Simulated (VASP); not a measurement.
# Tm3BF (Pm-3m) in VASP: notebook

Tm3BF is run at these levels: PBE; tasks: single point, relaxation of cell and atoms.

Program: VASP 6.6.1. These are calculated values, not measurements. Logs are shortened: lines on timing, memory, paths and dates and some standing lists are left out, and cuts for length are marked.

### Step 1. The cell of the first run

It takes space group Pm-3m (No. 221, cubic). The conventional cell has a = 4.460 Å, b = 4.460 Å, c = 4.460 Å, α = 90.00°, β = 90.00°, γ = 90.00°. Tm (site symmetry 4/mmm) has 2 F at 2.23 Å within 2.9 Å. B (site symmetry m-3m) has 12 Tm at 3.15 Å and 8 F at 3.86 Å within 4.2 Å. Within 2.9 Å of F (site symmetry m-3m) lie 6 Tm at 2.23 Å.

The cell was built from a structure type or drawn by symmetry, and may not be a known phase.

### Step 2. Single point, PBE

INCAR reads:

```
PREC     = Accurate       # precision mode
ENCUT    = 600            # plane-wave cutoff, eV
EDIFF    = 1E-6           # SCF threshold, eV
ISMEAR   = 0              # smearing method
SIGMA    = 0.1            # smearing width, eV
LREAL    = False          # projectors in reciprocal space
LASPH    = True           # aspherical terms in the spheres
NELM     = 200            # most SCF steps
ALGO     = Normal         # electronic algorithm
ISIF     = 2              # what is computed and relaxed
LWAVE    = False          # write WAVECAR
LCHARG   = False          # write CHGCAR
GGA      = PE             # functional
NBANDS   = 48             # bands
GGA_COMPAT= False        
LMAXMIX  = 6              # l up to which the mixer works
```

KPOINTS reads:

```
regular mesh
0
Gamma
  4 4 4
```

POSCAR reads:

```
Tm3BF
1.0
    4.4603889400      0.0000000000      0.0000000000
    0.0000000000      4.4603889400      0.0000000000
    0.0000000000      0.0000000000      4.4603889400
Tm B F
3 1 1
Direct
    0.5000000000      0.0000000000      0.0000000000
    0.0000000000      0.5000000000      0.0000000000
    0.0000000000      0.0000000000      0.5000000000
    0.5000000000      0.5000000000      0.5000000000
    0.0000000000      0.0000000000      0.0000000000
```

Potentials or basis: VASP PAW PBE potentials, release 64 (Tm, B, F).

Launch:

```console
$ cat potpaw_PBE.64/Tm/POTCAR potpaw_PBE.64/B/POTCAR potpaw_PBE.64/F/POTCAR > POTCAR
$ mpirun -np 1 vasp_std > vasp.out
```

OUTCAR:

```text
PREC = Accurate
   ENCUT = 600
   EDIFF = 1E-6
   ISMEAR = 0
   LREAL = False
   LASPH = True
   NELM = 200
   ISIF = 2
   GGA = PE

 ion  position               nearest neighbor table
   1  0.500  0.000  0.000-   5 2.23   5 2.23   2 3.15   3 3.15   2 3.15   2 3.15   3 3.15   3 3.15
                             3 3.15   2 3.15
   2  0.000  0.500  0.000-   5 2.23   5 2.23   1 3.15   3 3.15   1 3.15   3 3.15   3 3.15   3 3.15
                             1 3.15   1 3.15
   3  0.000  0.000  0.500-   5 2.23   5 2.23   1 3.15   1 3.15   2 3.15   2 3.15   2 3.15   2 3.15
                             1 3.15   1 3.15
   4  0.500  0.500  0.500-
   5  0.000  0.000  0.000-   1 2.23   2 2.23   3 2.23   3 2.23   2 2.23   1 2.23

  LATTYP: Found a simple cubic cell.
 ALAT       =     4.4603889400

  Lattice vectors:

 A1 = (   4.4603889400,   0.0000000000,   0.0000000000)
 A2 = (   0.0000000000,   4.4603889400,   0.0000000000)
 A3 = (   0.0000000000,   0.0000000000,   4.4603889400)

Analysis of symmetry for initial positions (statically):
=====================================================================
 Subroutine PRICEL returns:
 Original cell was already a primitive cell.

 Routine SETGRP: Setting up the symmetry group for a
 simple cubic supercell.

 Subroutine GETGRP returns: Found 48 space group operations
 (whereof 48 operations were pure point group operations)
 out of a pool of 48 trial point group operations.

The static configuration has the point symmetry O_h .

Analysis of symmetry for dynamics (positions and initial velocities):
=====================================================================
 Subroutine PRICEL returns:
 Original cell was already a primitive cell.

 Routine SETGRP: Setting up the symmetry group for a
 simple cubic supercell.

 Subroutine GETGRP returns: Found 48 space group operations
 (whereof 48 operations were pure point group operations)
 out of a pool of 48 trial point group operations.

The dynamic configuration has the point symmetry O_h .

 Subroutine INISYM returns: Found 48 space group operations
 (whereof 48 operations are pure point group operations),
 and found     1 'primitive' translations

----------------------------------------------------------------------------------------

                                     Primitive cell

  volume of cell :      88.7397

  direct lattice vectors                    reciprocal lattice vectors
     4.460388940  0.000000000  0.000000000     0.224195695  0.000000000  0.000000000
     0.000000000  4.460388940  0.000000000     0.000000000  0.224195695  0.000000000
     0.000000000  0.000000000  4.460388940     0.000000000  0.000000000  0.224195695

  length of vectors
     4.460388940  4.460388940  4.460388940     0.224195695  0.224195695  0.224195695

  position of ions in fractional coordinates (direct lattice)
     0.500000000  0.000000000  0.000000000
     0.000000000  0.500000000  0.000000000
     0.000000000  0.000000000  0.500000000
     0.500000000  0.500000000  0.500000000
     0.000000000  0.000000000  0.000000000

  ion indices of the primitive-cell ions
   primitive index   ion index
                 1           1
                 2           2
                 3           3
                 4           4
                 5           5

----------------------------------------------------------------------------------------

 KPOINTS: regular mesh

Automatic generation of k-mesh.
 Grid dimensions read from file:
 generate k-points for:    4    4    4

 Generating k-lattice:

  Cartesian coordinates                     Fractional coordinates (reciprocal lattice)
     0.056048924  0.000000000  0.000000000     0.250000000  0.000000000  0.000000000
     0.000000000  0.056048924  0.000000000     0.000000000  0.250000000  0.000000000
     0.000000000  0.000000000  0.056048924     0.000000000  0.000000000  0.250000000

  Length of vectors
     0.056048924  0.056048924  0.056048924

  Shift w.r.t. Gamma in fractional coordinates (k-lattice)
     0.000000000  0.000000000  0.000000000

 Subroutine IBZKPT returns following result:
 ===========================================

 Found     10 irreducible k-points:

 Following reciprocal coordinates:
            Coordinates               Weight
  0.000000  0.000000  0.000000      1.000000
  0.250000  0.000000  0.000000      6.000000
  0.500000  0.000000  0.000000      3.000000
  0.250000  0.250000  0.000000     12.000000
  0.500000  0.250000  0.000000     12.000000
  0.500000  0.500000  0.000000      3.000000
  0.250000  0.250000  0.250000      8.000000
  0.500000  0.250000  0.250000     12.000000
  0.500000  0.500000  0.250000      6.000000
  0.500000  0.500000  0.500000      1.000000
   k-points           NKPTS =     10   k-points in BZ     NKDIM =     10   number of bands    NBANDS=     48
   number of dos      NEDOS =    301   number of ions     NIONS =      5
   total plane-waves  NPLWV =  46656
   dimension x,y,z NGX =    36 NGY =   36 NGZ =   36
   dimension x,y,z NGXF=    72 NGYF=   72 NGZF=   72
   ions per type =               3   1   1
   NGX,Y,Z   is equivalent  to a cutoff of  13.42, 13.42, 13.42 a.u.
   NGXF,Y,Z  is equivalent  to a cutoff of  26.84, 26.84, 26.84 a.u.
 SYSTEM =  unknown system
   PREC   = accura    normal or accurate (medium, high low for compatibility)
   ISTART =      0    job   : 0-new  1-cont  2-samecut
   ICHARG =      2    charge: 1-file 2-atom 10-const
   ISPIN  =      1    spin polarized calculation?
   LNONCOLLINEAR =      F non collinear calculations
   LSORBIT =      F    spin-orbit coupling
   LASPH  =      T    aspherical Exc in radial PAW
   ENCUT  =  600.0 eV  44.10 Ry    6.64 a.u.   8.91  8.91  8.91*2*pi/ulx,y,z
   NELM   =    200;   NELMIN=  2; NELMDL= -5     # of ELM steps
   EDIFF  = 0.1E-05   stopping-criterion for ELM
   LREAL  =      F    real-space projection
   EDIFFG = 0.1E-04   stopping-criterion for IOM
   NSW    =      0    number of steps for IOM
   IBRION =     -1    ionic relax: 0-MD 1-quasi-New 2-CG
   NFREE  =      0    steps in history (QN), initial steepest desc. (CG)
   ISIF   =      2    stress and relaxation
   ISYM   =      2    0-nonsym 1-usesym 2-fastsym
   POTIM  = 0.5000    time-step for ionic-motion
   TEBEG  =    0.0;   TEEND  =   0.0 temperature during run
   PSTRESS=    0.0 pullay stress
   NELECT =      79.0000    total number of electrons
   NUPDOWN=      -1.0000    fix difference up-down
   EMIN   =  10.00;   EMAX   =-10.00  energy-range for DOS
   EFERMI =   0.00;   METHOD = LEGACY
   ISMEAR =     0;   SIGMA  =   0.10  broadening in eV -4-tet -1-fermi 0-gaus
   EFERMI_NEDOS =   21; number of points for ismear=-14 and -15
   IALGO  =     38    algorithm
   IMIX   =      4    mixing-type and parameters
     AMIX     =   0.40;   BMIX     =  1.00
     AMIX_MAG =   1.60;   BMIX_MAG =  1.00
  volume/ion in A,a.u.               =      17.75       119.77
  Fermi-wavevector in a.u.,A,eV,Ry     =   1.574869  2.976071 33.745343  2.480213
  Thomas-Fermi vector in A             =   2.675938
   LORBIT       =      0    0 simple, 1 ext, 2 COOP (PROOUT), +10 PAW based schemes
   GGA     = PE    functional components
   LHFCALC =     F    Hartree Fock is set to
   AEXX    =    0.0000 exact exchange contribution
   IVDW    =     0    specifies the selected vdW correction
   LEPSILON=     F    determine dielectric tensor
   LRPA    =     F    only Hartree local field effects (RPA)
 non-spin polarized calculation
 Gauss-broadening in eV      SIGMA  =   0.10
  energy-cutoff  :      600.00
  volume of cell :       88.74
 maximum number of plane-waves:      3016
 NGX is ok and might be reduce to    36
   NGX = 17   NGY = 17   NGZ = 17

 number of electron      79.0000014 magnetization

 Free energy of the ion-electron system (eV)
  ---------------------------------------------------
  ext. energy  EPLUGINS =         0.00000000
  ---------------------------------------------------
  free energy    TOTEN  =       -21.84236993 eV

  energy without entropy =      -21.61664683  energy(sigma->0) =      -21.72950838

 E-fermi :   3.5571     XC(G=0): -11.3218

 val. band max:        3.5537150149   @ k =   0.5000   0.5000   0.0000
 cond. band min:       3.5757260343   @ k =   0.2500   0.2500   0.0000
 fundamental gap:      0.0220110193
 Fermi energy:         3.5571433942

 k-point     1 :       0.0000    0.0000    0.0000
  band No.  band energies     occupation
      1     -46.3580      2.00000
      2     -46.1696      2.00000
      3     -46.1696      2.00000
      4     -25.6073      2.00000
      5     -20.6462      2.00000
      6     -20.6462      2.00000
[... 40 lines left out ...]
     47       4.9092      0.00000
     48       7.8924      0.00000

 k-point     2 :       0.2500    0.0000    0.0000
  band No.  band energies     occupation
      1     -46.3339      2.00000
      2     -46.1927      2.00000
      3     -46.1694      2.00000
      4     -25.7895      2.00000
      5     -20.5741      2.00000
      6     -20.5741      2.00000
[... 40 lines left out ...]
     47       6.5525      0.00000
     48       7.9323      0.00000

 k-point     3 :       0.5000    0.0000    0.0000
  band No.  band energies     occupation
      1     -46.2956      2.00000
      2     -46.2299      2.00000
      3     -46.1692      2.00000
      4     -25.9526      2.00000
      5     -20.4889      2.00000
      6     -20.4889      2.00000
[... 40 lines left out ...]
     47       7.0273      0.00000
     48       7.2718      0.00000

 k-point     4 :       0.2500    0.2500    0.0000
  band No.  band energies     occupation
      1     -46.3122      2.00000
      2     -46.1996      2.00000
      3     -46.1826      2.00000
      4     -25.9655      2.00000
      5     -20.4985      2.00000
      6     -20.1820      2.00000
[... 244 lines left out ...]
     47       7.9797      0.00000
     48       8.1283      0.00000

 k-point     9 :       0.5000    0.5000    0.2500
  band No.  band energies     occupation
      1     -46.2306      2.00000
      2     -46.2291      2.00000
      3     -46.2291      2.00000
      4     -26.4421      2.00000
      5     -20.0799      2.00000
      6     -19.9388      2.00000
[... 40 lines left out ...]
     47       7.1116      0.00000
     48       8.5233      0.00000

 k-point    10 :       0.5000    0.5000    0.5000
  band No.  band energies     occupation
      1     -46.2288      2.00000
      2     -46.2288      2.00000
      3     -46.2288      2.00000
      4     -26.5911      2.00000
      5     -20.0765      2.00000
      6     -20.0765      2.00000
[... 40 lines left out ...]
     47       6.4867      0.00000
     48       7.8401      0.00000

------------------------ aborting loop because EDIFF is reached ----------------------------------------

  FORCE on cell =-STRESS in cart. coord.  units (eV):
  Direction    XX          YY          ZZ          XY          YZ          ZX
  --------------------------------------------------------------------------------------
  -------------------------------------------------------------------------------------
  Total        4.5660448      4.5660448      4.5660448     -0.0000000     -0.0000000      0.0000000
  in kB       82.4389714     82.4389714     82.4389714     -0.0000000     -0.0000000      0.0000000
  external PRESSURE =      82.4389714 kB  Pullay stress =       0.0000000 kB

 VOLUME and BASIS-vectors are now :
 -----------------------------------------------------------------------------
  energy-cutoff  :      600.00
  volume of cell :       88.74
      direct lattice vectors                 reciprocal lattice vectors
     4.460388940  0.000000000  0.000000000     0.224195695  0.000000000  0.000000000
     0.000000000  4.460388940  0.000000000     0.000000000  0.224195695  0.000000000
     0.000000000  0.000000000  4.460388940     0.000000000  0.000000000  0.224195695

 POSITION                                       TOTAL-FORCE (eV/Angst)
 -----------------------------------------------------------------------------------
      2.23019      0.00000      0.00000         0.000000      0.000000      0.000000
      0.00000      2.23019      0.00000         0.000000      0.000000      0.000000
      0.00000      0.00000      2.23019         0.000000      0.000000      0.000000
      2.23019      2.23019      2.23019         0.000000      0.000000      0.000000
      0.00000      0.00000      0.00000         0.000000      0.000000      0.000000
 -----------------------------------------------------------------------------------
    total drift:                                0.000000      0.000000     -0.000000

  FREE ENERGIE OF THE ION-ELECTRON SYSTEM (eV)
  ---------------------------------------------------
  free  energy   TOTEN  =       -21.8423699296 eV

  energy  without entropy=      -21.6166468261  energy(sigma->0) =      -21.72950838
```

Run time: 94 s. Hardware: 1 thread of Intel Xeon 6975P-C (Granite Rapids), shared host; peak memory 0.24 GiB.

Results:

```
Free energy            : -21.8424 eV
Pressure               : 8.2 GPa
Band gap on the k mesh : zero (an odd number of electrons rules out a gap without spin polarisation)
```

Levels at points of the mesh, in eV from the Fermi level:
```
           k point  band 37  band 38  band 39  band 40  band 41  band 42  band 43  band 44
(0.00, 0.00, 0.00)    -0.11    -0.08    -0.08    -0.08    -0.06    -0.06    -0.06     1.19
(0.50, 0.00, 0.00)    -0.11    -0.07    -0.07     0.05     0.05     0.45     1.71     2.90
(0.50, 0.50, 0.00)    -0.10    -0.10    -0.08    -0.06     0.00     2.17     2.17     2.37
(0.50, 0.50, 0.50)    -0.06    -0.02     0.14     0.14     0.14     0.17     0.17     0.17
```

Caveat: the cell stands under pressure; spin-orbit coupling is left out, which moves the levels of the heavy elements; an odd number of electrons without spin polarisation forces a metal; a magnetic or distorted state may lie lower; the run has no spin polarisation; semilocal functionals describe open f shells poorly, which spoils levels, moments and volumes. With open d or f shells a metallic result of PBE can be an artefact of self-interaction; +U or a hybrid may open a gap.

(Part 1 of 2 ends here.)
